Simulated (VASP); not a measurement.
# HfOs3 (Pm-3m) in VASP: relaxation of cell and atoms with LDA

Aim: the relaxation of cell and atoms of HfOs3 with LDA.

All numbers are computed with VASP 6.6.1; they aren't measurements. Logs are shortened: lines on timing, memory, paths and dates and some standing lists are left out, and cuts for length are marked.

### Step 1. The cell of the first run

The structure is cubic, space group Pm-3m (No. 221). The conventional cell has a = 3.970 Å, b = 3.970 Å, c = 3.970 Å, α = 90.00°, β = 90.00°, γ = 90.00°. Within 3.7 Å of Hf (site symmetry m-3m) lie 12 Os at 2.81 Å. Os (site symmetry 4/mmm) has 4 Hf at 2.81 Å and 8 Os at 2.81 Å within 3.7 Å.

### Step 2. Relaxation of cell and atoms, LDA

INCAR

```
ALGO = Normal ; EDIFF = 1E-7
EDIFFG = -0.02 ; ENCUT = 600
GGA = CA ; GGA_COMPAT = F
IBRION = 2 ; ISIF = 3
ISMEAR = -1 ; LASPH = T
LCHARG = F ; LREAL = F
LWAVE = F ; NELM = 120
NELMIN = 4 ; NSW = 80
PREC = Accurate ; SIGMA = 0.1
```

KPOINTS

```
k-points
0
Gamma
  7 7 7
```

POSCAR

```
HfOs3
1.0
    3.9700000000      0.0000000000      0.0000000000
    0.0000000000      3.9700000000      0.0000000000
    0.0000000000      0.0000000000      3.9700000000
Hf Os
1 3
Direct
    0.0000000000      0.0000000000      0.0000000000
    0.0000000000      0.5000000000      0.5000000000
    0.5000000000      0.0000000000      0.5000000000
    0.5000000000      0.5000000000      0.0000000000
```

Potentials or basis: VASP PAW LDA potentials, release 64 (Hf_pv, Os).

On the command line:

```sh
$ cat potpaw_LDA.64/Hf_pv/POTCAR potpaw_LDA.64/Os/POTCAR > POTCAR
$ mpirun -np 1 vasp_std > vasp.out
```

OUTCAR:

```text
EDIFF = 1E-7
   EDIFFG = -0.02
   ENCUT = 600
   GGA = CA
   IBRION = 2
   ISIF = 3
   ISMEAR = -1
   LASPH = T
   LREAL = F
   NELM = 120
   NELMIN = 4
   NSW = 80
   PREC = Accurate

 ion  position               nearest neighbor table
   1  0.000  0.000  0.000-   2 2.81   3 2.81   4 2.81   2 2.81   3 2.81   2 2.81   4 2.81   2 2.81
                             3 2.81   4 2.81   3 2.81   4 2.81
   2  0.000  0.500  0.500-   1 2.81   3 2.81   4 2.81   1 2.81   4 2.81   1 2.81   3 2.81   1 2.81
                             3 2.81   4 2.81   4 2.81   3 2.81
   3  0.500  0.000  0.500-   1 2.81   2 2.81   4 2.81   1 2.81   4 2.81   2 2.81   4 2.81   4 2.81
                             1 2.81   2 2.81   1 2.81   2 2.81
   4  0.500  0.500  0.000-   1 2.81   2 2.81   3 2.81   2 2.81   3 2.81   1 2.81   3 2.81   3 2.81
                             1 2.81   2 2.81   2 2.81   1 2.81

  LATTYP: Found a simple cubic cell.
 ALAT       =     3.9700000000

  Lattice vectors:

 A1 = (   3.9700000000,   0.0000000000,   0.0000000000)
 A2 = (   0.0000000000,   3.9700000000,   0.0000000000)
 A3 = (   0.0000000000,   0.0000000000,   3.9700000000)

Analysis of symmetry for initial positions (statically):
=====================================================================
 Subroutine PRICEL returns:
 Original cell was already a primitive cell.

 Routine SETGRP: Setting up the symmetry group for a
 simple cubic supercell.

 Subroutine GETGRP returns: Found 48 space group operations
 (whereof 48 operations were pure point group operations)
 out of a pool of 48 trial point group operations.

The static configuration has the point symmetry O_h .

Analysis of symmetry for dynamics (positions and initial velocities):
=====================================================================
 Subroutine PRICEL returns:
 Original cell was already a primitive cell.

 Routine SETGRP: Setting up the symmetry group for a
 simple cubic supercell.

 Subroutine GETGRP returns: Found 48 space group operations
 (whereof 48 operations were pure point group operations)
 out of a pool of 48 trial point group operations.

The dynamic configuration has the point symmetry O_h .

 Subroutine INISYM returns: Found 48 space group operations
 (whereof 48 operations are pure point group operations),
 and found     1 'primitive' translations

----------------------------------------------------------------------------------------

                                     Primitive cell

  volume of cell :      62.5708

  direct lattice vectors                    reciprocal lattice vectors
     3.970000000  0.000000000  0.000000000     0.251889169  0.000000000  0.000000000
     0.000000000  3.970000000  0.000000000     0.000000000  0.251889169  0.000000000
     0.000000000  0.000000000  3.970000000     0.000000000  0.000000000  0.251889169

  length of vectors
     3.970000000  3.970000000  3.970000000     0.251889169  0.251889169  0.251889169

  position of ions in fractional coordinates (direct lattice)
     0.000000000  0.000000000  0.000000000
     0.000000000  0.500000000  0.500000000
     0.500000000  0.000000000  0.500000000
     0.500000000  0.500000000  0.000000000

  ion indices of the primitive-cell ions
   primitive index   ion index
                 1           1
                 2           2
                 3           3
                 4           4

----------------------------------------------------------------------------------------

 KPOINTS: k-points

Automatic generation of k-mesh.
 Grid dimensions read from file:
 generate k-points for:    7    7    7

 Generating k-lattice:

  Cartesian coordinates                     Fractional coordinates (reciprocal lattice)
     0.035984167  0.000000000  0.000000000     0.142857143  0.000000000  0.000000000
     0.000000000  0.035984167  0.000000000     0.000000000  0.142857143  0.000000000
     0.000000000  0.000000000  0.035984167     0.000000000  0.000000000  0.142857143

  Length of vectors
     0.035984167  0.035984167  0.035984167

  Shift w.r.t. Gamma in fractional coordinates (k-lattice)
     0.000000000  0.000000000  0.000000000

 Subroutine IBZKPT returns following result:
 ===========================================

 Found     20 irreducible k-points:

 Following reciprocal coordinates:
            Coordinates               Weight
  0.000000  0.000000  0.000000      1.000000
  0.142857  0.000000  0.000000      6.000000
  0.285714  0.000000  0.000000      6.000000
  0.428571  0.000000  0.000000      6.000000
  0.142857  0.142857  0.000000     12.000000
  0.285714  0.142857  0.000000     24.000000
[... 12 lines left out ...]
  0.428571  0.428571  0.285714     24.000000
  0.428571  0.428571  0.428571      8.000000
   k-points           NKPTS =     20   k-points in BZ     NKDIM =     20   number of bands    NBANDS=     21
   number of dos      NEDOS =    301   number of ions     NIONS =      4
   total plane-waves  NPLWV =  32768
   dimension x,y,z NGX =    32 NGY =   32 NGZ =   32
   dimension x,y,z NGXF=    64 NGYF=   64 NGZF=   64
   ions per type =               1   3
   NGX,Y,Z   is equivalent  to a cutoff of  13.40, 13.40, 13.40 a.u.
   NGXF,Y,Z  is equivalent  to a cutoff of  26.80, 26.80, 26.80 a.u.
 SYSTEM =  unknown system
   PREC   = accura    normal or accurate (medium, high low for compatibility)
   ISTART =      0    job   : 0-new  1-cont  2-samecut
   ICHARG =      2    charge: 1-file 2-atom 10-const
   ISPIN  =      1    spin polarized calculation?
   LNONCOLLINEAR =      F non collinear calculations
   LSORBIT =      F    spin-orbit coupling
   LASPH  =      T    aspherical Exc in radial PAW
   ENCUT  =  600.0 eV  44.10 Ry    6.64 a.u.   7.93  7.93  7.93*2*pi/ulx,y,z
   NELM   =    120;   NELMIN=  4; NELMDL= -5     # of ELM steps
   EDIFF  = 0.1E-06   stopping-criterion for ELM
   LREAL  =      F    real-space projection
   EDIFFG = -.2E-01   stopping-criterion for IOM
   NSW    =     80    number of steps for IOM
   IBRION =      2    ionic relax: 0-MD 1-quasi-New 2-CG
   NFREE  =      1    steps in history (QN), initial steepest desc. (CG)
   ISIF   =      3    stress and relaxation
   ISYM   =      2    0-nonsym 1-usesym 2-fastsym
   POTIM  = 0.5000    time-step for ionic-motion
   TEBEG  =    0.0;   TEEND  =   0.0 temperature during run
   PSTRESS=    0.0 pullay stress
   NELECT =      34.0000    total number of electrons
   NUPDOWN=      -1.0000    fix difference up-down
   EMIN   =  10.00;   EMAX   =-10.00  energy-range for DOS
   EFERMI =   0.00;   METHOD = LEGACY
   ISMEAR =    -1;   SIGMA  =   0.10  broadening in eV -4-tet -1-fermi 0-gaus
   EFERMI_NEDOS =   21; number of points for ismear=-14 and -15
   IALGO  =     38    algorithm
   IMIX   =      4    mixing-type and parameters
     AMIX     =   0.40;   BMIX     =  1.00
     AMIX_MAG =   1.60;   BMIX_MAG =  1.00
  volume/ion in A,a.u.               =      15.64       105.56
  Fermi-wavevector in a.u.,A,eV,Ry     =   1.335910  2.524504 24.281723  1.784656
  Thomas-Fermi vector in A             =   2.464578
   LORBIT       =      0    0 simple, 1 ext, 2 COOP (PROOUT), +10 PAW based schemes
   GGA     = CA    functional components
   LHFCALC =     F    Hartree Fock is set to
   AEXX    =    0.0000 exact exchange contribution
   IVDW    =     0    specifies the selected vdW correction
   LEPSILON=     F    determine dielectric tensor
   LRPA    =     F    only Hartree local field effects (RPA)
 conjugate gradient relaxation of ions
 non-spin polarized calculation
  energy-cutoff  :      600.00
  volume of cell :       62.57
 maximum number of plane-waves:      2103
 NGX is ok and might be reduce to    32

--------------------------------------- Ionic step        1  -------------------------------------------

 number of electron      34.0000004 magnetization

 Free energy of the ion-electron system (eV)
  ---------------------------------------------------
  ext. energy  EPLUGINS =         0.00000000
  ---------------------------------------------------
  free energy    TOTEN  =       -49.03115811 eV

  energy without entropy =      -48.86590732  energy(sigma->0) =      -48.94853271

------------------------ aborting loop because EDIFF is reached ----------------------------------------

  FORCE on cell =-STRESS in cart. coord.  units (eV):
  Direction    XX          YY          ZZ          XY          YZ          ZX
  --------------------------------------------------------------------------------------
  -------------------------------------------------------------------------------------
  Total       -5.0234920     -5.0234920     -5.0234920      0.0000000      0.0000000     -0.0000000
  in kB     -128.6307439   -128.6307439   -128.6307439      0.0000000      0.0000000     -0.0000000
  external PRESSURE =    -128.6307439 kB  Pullay stress =       0.0000000 kB

 VOLUME and BASIS-vectors are now :
 -----------------------------------------------------------------------------
  energy-cutoff  :      600.00
  volume of cell :       62.57
      direct lattice vectors                 reciprocal lattice vectors
     3.970000000  0.000000000  0.000000000     0.251889169  0.000000000  0.000000000
     0.000000000  3.970000000  0.000000000     0.000000000  0.251889169  0.000000000
     0.000000000  0.000000000  3.970000000     0.000000000  0.000000000  0.251889169
[... 77 lines left out ...]
 POSITION                                       TOTAL-FORCE (eV/Angst)
 -----------------------------------------------------------------------------------
      0.00000      0.00000      0.00000         0.000000     -0.000000      0.000000
      0.00000      1.95837      1.95837        -0.000000      0.000000      0.000000
      1.95837      0.00000      1.95837         0.000000      0.000000      0.000000
      1.95837      1.95837     -0.00000         0.000000     -0.000000      0.000000
 -----------------------------------------------------------------------------------
    total drift:                                0.000000     -0.000000     -0.000000

  FREE ENERGIE OF THE ION-ELECTRON SYSTEM (eV)
  ---------------------------------------------------
  free  energy   TOTEN  =       -49.1412105621 eV

  energy  without entropy=      -48.9841727845  energy(sigma->0) =      -49.06269167

--------------------------------------- Ionic step        4  -------------------------------------------

 number of electron      34.0000000 magnetization

 Free energy of the ion-electron system (eV)
  ---------------------------------------------------
  ext. energy  EPLUGINS =         0.00000000
  ---------------------------------------------------
  free energy    TOTEN  =       -49.14163183 eV

  energy without entropy =      -48.98503557  energy(sigma->0) =      -49.06333370

 E-fermi :   7.7723     XC(G=0): -13.6836

 val. band max:        7.7433726129   @ k =   0.4286   0.4286   0.1429
 cond. band min:       7.7838730845   @ k =   0.4286   0.2857   0.0000
 fundamental gap:      0.0405004715
 Fermi energy:         7.7722923050

 k-point     1 :       0.0000    0.0000    0.0000
  band No.  band energies     occupation
      1     -21.5523      2.00000
      2     -21.5523      2.00000
      3     -21.5523      2.00000
      4      -1.6253      2.00000
      5       1.4631      2.00000
      6       1.6186      2.00000
[... 13 lines left out ...]
     20      11.2001      0.00000
     21      11.2001      0.00000
[... 476 lines left out ...]
 POSITION                                       TOTAL-FORCE (eV/Angst)
 -----------------------------------------------------------------------------------
      0.00000      0.00000      0.00000         0.000000     -0.000000      0.000000
      0.00000      1.95695      1.95695        -0.000000      0.000000     -0.000000
      1.95695      0.00000      1.95695         0.000000      0.000000      0.000000
      1.95695      1.95695     -0.00000         0.000000     -0.000000      0.000000
 -----------------------------------------------------------------------------------
    total drift:                                0.000000     -0.000000     -0.000000

  FREE ENERGIE OF THE ION-ELECTRON SYSTEM (eV)
  ---------------------------------------------------
  free  energy   TOTEN  =       -49.1416318272 eV

  energy  without entropy=      -48.9850355676  energy(sigma->0) =      -49.06333370

 reached required accuracy - stopping structural energy minimisation
```

Run time: 2.7 min. Hardware: 1 thread of Intel Xeon (Emerald Rapids), shared host; peak memory 0.18 GiB.

Results:

- Free energy: -49.1416 eV
- Relaxed volume: 14.99 Å³/atom
- Relaxed cell: a = 3.914 Å, b = 3.914 Å, c = 3.914 Å, α = 90.00°, β = 90.00°, γ = 90.00°
- Space group after relaxing (to 0.1 Å): Pm-3m (No. 221)
- Energy gained by relaxing: 27.6 meV/atom
- Ionic steps: 4
- Pressure after relaxing: -0.2 GPa
- Band gap on the k mesh: zero (bands 17 and 18 overlap by 3.88 eV)

Step by step:
| step | energy change (eV) | largest force (eV/Å) | pressure (GPa) | volume (Å³) |
| --- | --- | --- | --- | --- |
| 1 | 0.0000 | 0.0000 | -12.86 | 62.57 |
| 2 | 1.3328 | 0.0000 | 65.50 | 51.87 |
| 3 | -0.1101 | 0.0000 | -0.87 | 60.09 |
| 4 | -0.1105 | 0.0000 | -0.16 | 59.96 |

Final structure:
```cif
data_structure
_symmetry_space_group_name_H-M 'P 1'
_symmetry_Int_Tables_number 1
_cell_length_a 3.9139
_cell_length_b 3.9139
_cell_length_c 3.9139
_cell_angle_alpha 90.000
_cell_angle_beta 90.000
_cell_angle_gamma 90.000
_cell_volume 59.96
loop_
_atom_site_label
_atom_site_type_symbol
_atom_site_fract_x
_atom_site_fract_y
_atom_site_fract_z
_atom_site_occupancy
Hf1 Hf 0.00000 0.00000 0.00000 1
Os1 Os 0.00000 0.50000 0.50000 1
Os2 Os 0.50000 0.00000 0.50000 1
Os3 Os 0.50000 0.50000 0.00000 1
```

Caveat: spin-orbit coupling is left out, which moves the levels of the heavy elements.

The gap in the log of VASP goes by the Fermi energy; the results here count the filled bands.